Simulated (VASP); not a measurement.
# P (Pm-3m) in VASP: settings compared

The runs below take P through single point, with PBE, r2SCAN.

Program: VASP 6.6.1. These are calculated values, not measurements. Logs are shortened: lines on timing, memory, paths and dates and some standing lists are left out, and cuts for length are marked.

## 1. The cell of the first run

Symmetry: Pm-3m, No. 221, cubic system. The conventional cell has a = 2.492 Å, b = 2.492 Å, c = 2.492 Å, α = 90.00°, β = 90.00°, γ = 90.00°. Within 3.3 Å of P (site symmetry m-3m) lie 6 P at 2.49 Å.

This isn't the form of P at room conditions, which is orthorhombic.

## 2. Single point, PBE (15.48 Å³/atom)

File INCAR:

```
PREC = Accurate
ENCUT = 520
EDIFF = 1E-6
ISMEAR = 0
SIGMA = 0.1
LREAL = False
LASPH = True
NELM = 100
ALGO = Normal
ISIF = 2
LWAVE = False
LCHARG = False
GGA = PE
NBANDS = 8
```

File KPOINTS:

```
regular mesh
0
Gamma
  22 22 22
```

File POSCAR:

```
P
1.0
    2.4924036174      0.0000000000      0.0000000000
    0.0000000000      2.4924036174      0.0000000000
    0.0000000000      0.0000000000      2.4924036174
P
1
Direct
    0.0000000000      0.0000000000      0.0000000000
```

Potentials or basis: VASP PAW PBE potentials, release 64 (P).

On the command line:

```sh
$ cat potpaw_PBE.64/P/POTCAR > POTCAR
$ mpirun -np 1 vasp_std > vasp.out
```

OUTCAR:

```text
PREC = Accurate
   ENCUT = 520
   EDIFF = 1E-6
   ISMEAR = 0
   LREAL = False
   LASPH = True
   NELM = 100
   ISIF = 2
   GGA = PE

 ion  position               nearest neighbor table
   1  0.000  0.000  0.000-

  LATTYP: Found a simple cubic cell.
 ALAT       =     2.4924036174

  Lattice vectors:

 A1 = (   2.4924036174,   0.0000000000,   0.0000000000)
 A2 = (   0.0000000000,   2.4924036174,   0.0000000000)
 A3 = (   0.0000000000,   0.0000000000,   2.4924036174)

Analysis of symmetry for initial positions (statically):
=====================================================================
 Subroutine PRICEL returns:
 Original cell was already a primitive cell.

 Routine SETGRP: Setting up the symmetry group for a
 simple cubic supercell.

 Subroutine GETGRP returns: Found 48 space group operations
 (whereof 48 operations were pure point group operations)
 out of a pool of 48 trial point group operations.

The static configuration has the point symmetry O_h .

Analysis of symmetry for dynamics (positions and initial velocities):
=====================================================================
 Subroutine PRICEL returns:
 Original cell was already a primitive cell.

 Routine SETGRP: Setting up the symmetry group for a
 simple cubic supercell.

 Subroutine GETGRP returns: Found 48 space group operations
 (whereof 48 operations were pure point group operations)
 out of a pool of 48 trial point group operations.

The dynamic configuration has the point symmetry O_h .

 Subroutine INISYM returns: Found 48 space group operations
 (whereof 48 operations are pure point group operations),
 and found     1 'primitive' translations

----------------------------------------------------------------------------------------

                                     Primitive cell

  volume of cell :      15.4830

  direct lattice vectors                    reciprocal lattice vectors
     2.492403617  0.000000000  0.000000000     0.401219126  0.000000000  0.000000000
     0.000000000  2.492403617  0.000000000     0.000000000  0.401219126  0.000000000
     0.000000000  0.000000000  2.492403617     0.000000000  0.000000000  0.401219126

  length of vectors
     2.492403617  2.492403617  2.492403617     0.401219126  0.401219126  0.401219126

  position of ions in fractional coordinates (direct lattice)
     0.000000000  0.000000000  0.000000000

  ion indices of the primitive-cell ions
   primitive index   ion index
                 1           1

----------------------------------------------------------------------------------------

 KPOINTS: regular mesh

Automatic generation of k-mesh.
 Grid dimensions read from file:
 generate k-points for:   22   22   22

 Generating k-lattice:

  Cartesian coordinates                     Fractional coordinates (reciprocal lattice)
     0.018237233  0.000000000  0.000000000     0.045454545  0.000000000  0.000000000
     0.000000000  0.018237233  0.000000000     0.000000000  0.045454545  0.000000000
     0.000000000  0.000000000  0.018237233     0.000000000  0.000000000  0.045454545

  Length of vectors
     0.018237233  0.018237233  0.018237233

  Shift w.r.t. Gamma in fractional coordinates (k-lattice)
     0.000000000  0.000000000  0.000000000

 Subroutine IBZKPT returns following result:
 ===========================================

 Found    364 irreducible k-points:

 Following reciprocal coordinates:
            Coordinates               Weight
  0.000000  0.000000  0.000000      1.000000
  0.045455  0.000000  0.000000      6.000000
  0.090909  0.000000  0.000000      6.000000
  0.136364  0.000000  0.000000      6.000000
  0.181818  0.000000  0.000000      6.000000
  0.227273  0.000000  0.000000      6.000000
[... 16 lines left out ...]
  0.500000  0.045455  0.000000     12.000000
  0.090909  0.090909  0.000000     12.000000
 [... further k-points ...]
   k-points           NKPTS =    364   k-points in BZ     NKDIM =    364   number of bands    NBANDS=      8
   number of dos      NEDOS =    301   number of ions     NIONS =      1
   total plane-waves  NPLWV =   8000
   dimension x,y,z NGX =    20 NGY =   20 NGZ =   20
   dimension x,y,z NGXF=    40 NGYF=   40 NGZF=   40
   ions per type =               1
   NGX,Y,Z   is equivalent  to a cutoff of  13.34, 13.34, 13.34 a.u.
   NGXF,Y,Z  is equivalent  to a cutoff of  26.68, 26.68, 26.68 a.u.
 SYSTEM =  unknown system
   PREC   = accura    normal or accurate (medium, high low for compatibility)
   ISTART =      0    job   : 0-new  1-cont  2-samecut
   ICHARG =      2    charge: 1-file 2-atom 10-const
   ISPIN  =      1    spin polarized calculation?
   LNONCOLLINEAR =      F non collinear calculations
   LSORBIT =      F    spin-orbit coupling
   LASPH  =      T    aspherical Exc in radial PAW
   ENCUT  =  520.0 eV  38.22 Ry    6.18 a.u.   4.63  4.63  4.63*2*pi/ulx,y,z
   NELM   =    100;   NELMIN=  2; NELMDL= -5     # of ELM steps
   EDIFF  = 0.1E-05   stopping-criterion for ELM
   LREAL  =      F    real-space projection
   EDIFFG = 0.1E-04   stopping-criterion for IOM
   NSW    =      0    number of steps for IOM
   IBRION =     -1    ionic relax: 0-MD 1-quasi-New 2-CG
   NFREE  =      0    steps in history (QN), initial steepest desc. (CG)
   ISIF   =      2    stress and relaxation
   ISYM   =      2    0-nonsym 1-usesym 2-fastsym
   POTIM  = 0.5000    time-step for ionic-motion
   TEBEG  =    0.0;   TEEND  =   0.0 temperature during run
   PSTRESS=    0.0 pullay stress
   NELECT =       5.0000    total number of electrons
   NUPDOWN=      -1.0000    fix difference up-down
   EMIN   =  10.00;   EMAX   =-10.00  energy-range for DOS
   EFERMI =   0.00;   METHOD = LEGACY
   ISMEAR =     0;   SIGMA  =   0.10  broadening in eV -4-tet -1-fermi 0-gaus
   EFERMI_NEDOS =   21; number of points for ismear=-14 and -15
   IALGO  =     38    algorithm
   IMIX   =      4    mixing-type and parameters
     AMIX     =   0.40;   BMIX     =  1.00
     AMIX_MAG =   1.60;   BMIX_MAG =  1.00
  volume/ion in A,a.u.               =      15.48       104.48
  Fermi-wavevector in a.u.,A,eV,Ry     =   1.123172  2.122488 17.163973  1.261516
  Thomas-Fermi vector in A             =   2.259837
   LORBIT       =      0    0 simple, 1 ext, 2 COOP (PROOUT), +10 PAW based schemes
   GGA     = PE    functional components
   LHFCALC =     F    Hartree Fock is set to
   AEXX    =    0.0000 exact exchange contribution
   IVDW    =     0    specifies the selected vdW correction
   LEPSILON=     F    determine dielectric tensor
   LRPA    =     F    only Hartree local field effects (RPA)
 non-spin polarized calculation
 Gauss-broadening in eV      SIGMA  =   0.10
  energy-cutoff  :      520.00
  volume of cell :       15.48
 maximum number of plane-waves:       437
 NGX is ok and might be reduce to    20

 number of electron       5.0000000 magnetization

 Free energy of the ion-electron system (eV)
  ---------------------------------------------------
  ext. energy  EPLUGINS =         0.00000000
  ---------------------------------------------------
  free energy    TOTEN  =        -5.25836730 eV

  energy without entropy =       -5.25674102  energy(sigma->0) =       -5.25755416

 E-fermi :   8.6991     XC(G=0): -11.0090

 val. band max:        8.6812889845   @ k =   0.3182   0.2273   0.0909
 cond. band min:       8.7226726369   @ k =   0.1818   0.1818   0.1818
 fundamental gap:      0.0413836524
 Fermi energy:         8.6991460399

 k-point     1 :       0.0000    0.0000    0.0000
  band No.  band energies     occupation
      1      -7.1010      2.00000
      2      13.4789      0.00000
      3      13.4789      0.00000
      4      13.4789      0.00000
      5      15.6764      0.00000
      6      15.6764      0.00000
      7      22.3509      0.00000
      8      32.4200      0.00000

 k-point     2 :       0.0455    0.0000    0.0000
  band No.  band energies     occupation
      1      -7.0561      2.00000
      2      12.6054      0.00000
      3      13.5137      0.00000
      4      13.5137      0.00000
      5      15.7123      0.00000
      6      16.4953      0.00000
      7      22.5069      0.00000
      8      32.0598      0.00000

 k-point     3 :       0.0909    0.0000    0.0000
  band No.  band energies     occupation
      1      -6.9219      2.00000
      2      11.1261      0.00000
      3      13.6177      0.00000
      4      13.6177      0.00000
      5      15.8191      0.00000
      6      17.7829      0.00000
      7      22.9976      0.00000
      8      31.1497      0.00000

 k-point     4 :       0.1364    0.0000    0.0000
  band No.  band energies     occupation
      1      -6.6992      2.00000
      2       9.5812      0.00000
      3      13.7888      0.00000
      4      13.7888      0.00000
      5      15.9938      0.00000
      6      18.9449      0.00000
      7      23.8580      0.00000
      8      29.9768      0.00000

 k-point     5 :       0.1818    0.0000    0.0000
  band No.  band energies     occupation
      1      -6.3900      2.00000
      2       8.0605      2.00000
      3      14.0231      0.00000
      4      14.0231      0.00000
      5      16.2306      0.00000
      6      19.8942      0.00000
      7      25.0420      0.00000
      8      28.7206      0.00000
[... 177 lines left out ...]
 k-point    22 :       0.4545    0.0455    0.0000
  band No.  band energies     occupation
      1      -3.2593      2.00000
      2       0.9870      2.00000
      3      15.2278      0.00000
      4      15.9929      0.00000
      5      18.6667      0.00000
      6      22.1240      0.00000
      7      23.1092      0.00000
      8      24.9970      0.00000

 k-point    23 :       0.5000    0.0455    0.0000
  band No.  band energies     occupation
      1      -3.0446      2.00000
      2       0.6868      2.00000
      3      15.3190      0.00000
      4      16.0809      0.00000
      5      18.7428      0.00000
      6      21.9748      0.00000
      7      22.9397      0.00000
      8      25.6125      0.00000

 k-point    24 :       0.0909    0.0909    0.0000
  band No.  band energies     occupation
      1      -6.7429      2.00000
      2      10.9067      0.00000
      3      11.7265      0.00000
      4      13.7563      0.00000
      5      16.9975      0.00000
      6      18.8862      0.00000
      7      23.4651      0.00000
      8      29.7985      0.00000

 [... further k-points ...]

------------------------ aborting loop because EDIFF is reached ----------------------------------------

  FORCE on cell =-STRESS in cart. coord.  units (eV):
  Direction    XX          YY          ZZ          XY          YZ          ZX
  --------------------------------------------------------------------------------------
  -------------------------------------------------------------------------------------
  Total       -0.5449457     -0.5449457     -0.5449457      0.0000000     -0.0000000      0.0000000
  in kB      -56.3908607    -56.3908607    -56.3908607      0.0000000     -0.0000000      0.0000000
  external PRESSURE =     -56.3908607 kB  Pullay stress =       0.0000000 kB

 VOLUME and BASIS-vectors are now :
 -----------------------------------------------------------------------------
  energy-cutoff  :      520.00
  volume of cell :       15.48
      direct lattice vectors                 reciprocal lattice vectors
     2.492403617  0.000000000  0.000000000     0.401219126  0.000000000  0.000000000
     0.000000000  2.492403617  0.000000000     0.000000000  0.401219126  0.000000000
     0.000000000  0.000000000  2.492403617     0.000000000  0.000000000  0.401219126

 POSITION                                       TOTAL-FORCE (eV/Angst)
 -----------------------------------------------------------------------------------
      0.00000      0.00000      0.00000         0.000000      0.000000      0.000000
 -----------------------------------------------------------------------------------
    total drift:                                0.000000     -0.000000      0.000000

  FREE ENERGIE OF THE ION-ELECTRON SYSTEM (eV)
  ---------------------------------------------------
  free  energy   TOTEN  =        -5.2583673041 eV

  energy  without entropy=       -5.2567410217  energy(sigma->0) =       -5.25755416
```

Wall time 13 s (1 thread of AMD EPYC 9R45 (Zen 5), shared host); peak memory 0.11 GiB.

What came out:

```yaml
Free_energy: -5.2584 eV
Pressure: -5.6 GPa
Band_gap_on_the_k_mesh: zero (an odd number of electrons rules out a gap without spin polarisation)
```

Levels at points of the mesh, in eV from the Fermi level:
```
           k point  band 1  band 2  band 3  band 4  band 5  band 6  band 7
(0.00, 0.00, 0.00)  -15.80    4.78    4.78    4.78    6.98    6.98   13.65
(0.50, 0.00, 0.00)  -11.79   -8.05    7.35    7.35    9.41   14.21   14.21
(0.50, 0.50, 0.00)   -7.48   -4.89   -4.89    1.45    9.71   16.48   16.60
(0.50, 0.50, 0.50)   -2.24   -2.02   -2.02   -2.02    4.97    4.97    4.97
```

Caveat: the cell stands under tension; an odd number of electrons without spin polarisation forces a metal; a magnetic or distorted state may lie lower.

## 3. Single point, PBE (16.07 Å³/atom)

This run uses another cell than the first one, of 16.07 Å³/atom.

INCAR, as its differences from that of step 2:

```diff
@@ -7,3 +7,3 @@
 LASPH = True
-NELM = 100
+NELM = 60
 ALGO = Normal
```

File KPOINTS:

```
Automatic mesh
0
Gamma
  22 22 22
```

File POSCAR:

```
P
1.0
    2.5233683191      0.0000000000      0.0000000000
    0.0000000000      2.5233683191      0.0000000000
    0.0000000000      0.0000000000      2.5233683191
P
1
Direct
    0.0000000000      0.0000000000      0.0000000000
```

Potentials or basis: VASP PAW PBE potentials, release 64 (P).

On the command line:

```sh
$ cat potpaw_PBE.64/P/POTCAR > POTCAR
$ mpirun -np 1 vasp_std > vasp.out
```

Run time: 13 s. Hardware: 1 thread of AMD EPYC 9R45 (Zen 5), shared host; peak memory 0.12 GiB.

The run converged. Its results:

```
Free energy            : -5.2329 eV
Pressure               : -8.4 GPa
Band gap on the k mesh : zero (an odd number of electrons rules out a gap without spin polarisation)
```

Levels at points of the mesh, in eV from the Fermi level:
| k point | band 1 | band 2 | band 3 | band 4 | band 5 | band 6 | band 7 | band 8 |
| --- | --- | --- | --- | --- | --- | --- | --- | --- |
| (0.00, 0.00, 0.00) | -15.42 | 4.62 | 4.62 | 4.62 | 7.05 | 7.05 | 13.26 | 23.29 |
| (0.50, 0.00, 0.00) | -11.59 | -7.72 | 7.05 | 7.05 | 9.41 | 14.09 | 14.09 | 16.04 |
| (0.50, 0.50, 0.00) | -7.49 | -4.68 | -4.68 | 1.69 | 9.27 | 16.10 | 16.40 | 16.40 |
| (0.50, 0.50, 0.50) | -2.59 | -1.95 | -1.95 | -1.95 | 5.11 | 5.11 | 5.11 | 11.10 |

Caveat: the cell stands under tension; an odd number of electrons without spin polarisation forces a metal; a magnetic or distorted state may lie lower.

## 4. Single point, r2SCAN

This run uses another cell than the first one, of 14.61 Å³/atom.

File POSCAR:

```
P
1.0
    2.4444608410      0.0000000000      0.0000000000
    0.0000000000      2.4444608410      0.0000000000
    0.0000000000      0.0000000000      2.4444608410
P
1
Direct
    0.0000000000      0.0000000000      0.0000000000
```

File INCAR.step1:

```
ALGO = Normal ; EDIFF = 1E-4
ENCUT = 520 ; GGA = PE
ISMEAR = 0 ; LASPH = True
LCHARG = False ; LREAL = False
LWAVE = True ; NBANDS = 8
NELM = 80 ; PREC = Accurate
SIGMA = 0.1
```

File INCAR.step2:

```
ALGO = Normal ; EDIFF = 1E-6
ENCUT = 520 ; ISIF = 2
ISMEAR = 0 ; ISTART = 1
LASPH = True ; LCHARG = True
LELF = True ; LMIXTAU = True
LREAL = False ; LVHAR = True
LWAVE = False ; METAGGA = R2SCAN
NBANDS = 8 ; NELM = 80
PREC = Accurate ; SIGMA = 0.1
```

File KPOINTS:

```
k-points
0
Gamma
  22 22 22
```

On the command line:

```sh
$ cat potpaw_PBE.64/P/POTCAR > POTCAR
$ cp INCAR.step1 INCAR
$ mpirun -np 1 vasp_std > vasp.out
$ cp INCAR.step2 INCAR
$ mpirun -np 1 vasp_std > vasp.out
```

It took 49 s on 1 thread of AMD EPYC 9R45 (Zen 5), shared host; peak memory 0.11 GiB.

The run converged. Its results:

```yaml
Free_energy: -8.8193 eV
Pressure: -1.7 GPa
Band_gap_on_the_k_mesh: zero (an odd number of electrons rules out a gap without spin polarisation)
```

Levels at points of the mesh, in eV from the Fermi level:
| k point | band 1 | band 2 | band 3 | band 4 | band 5 | band 6 | band 7 | band 8 |
| --- | --- | --- | --- | --- | --- | --- | --- | --- |
| (0.00, 0.00, 0.00) | -17.26 | 5.35 | 5.35 | 5.35 | 7.21 | 7.21 | 15.58 | 25.89 |
| (0.50, 0.00, 0.00) | -12.75 | -9.00 | 8.34 | 8.34 | 9.83 | 15.19 | 15.19 | 17.90 |
| (0.50, 0.50, 0.00) | -7.79 | -5.54 | -5.54 | 1.37 | 11.16 | 17.84 | 17.84 | 18.15 |
| (0.50, 0.50, 0.50) | -2.34 | -2.34 | -2.34 | -1.48 | 5.11 | 5.11 | 5.11 | 11.95 |

Caveat: the PAW data sets were made with another functional, which shifts forces and pressure a little; an odd number of electrons without spin polarisation forces a metal; a magnetic or distorted state may lie lower.

## 5. Summary

| level | cell | gap on the mesh (eV) | pressure (GPa) |
| --- | --- | --- | --- |
| PBE | a = 2.492 Å, 1 atom | none | -5.6 |
| PBE | a = 2.523 Å, 1 atom | none | -8.4 |
| r2SCAN | a = 2.444 Å, 1 atom | none | -1.7 |

Alike in all rows: task single point; potentials or basis VASP PAW PBE potentials, release 64 (P); no spin polarisation; k mesh 22 × 22 × 22; cutoff (eV) 520; smearing gaussian 0.1 eV.

Caveats: an odd number of electrons without spin polarisation forces a metal; a magnetic or distorted state may lie lower; the cell stands under tension (at least some runs); the PAW data sets were made with another functional, which shifts forces and pressure a little (at least some runs).

Absolute energies hang on the potentials; compare differences alone.

The gap in the log of VASP goes by the Fermi energy; the results here count the filled bands.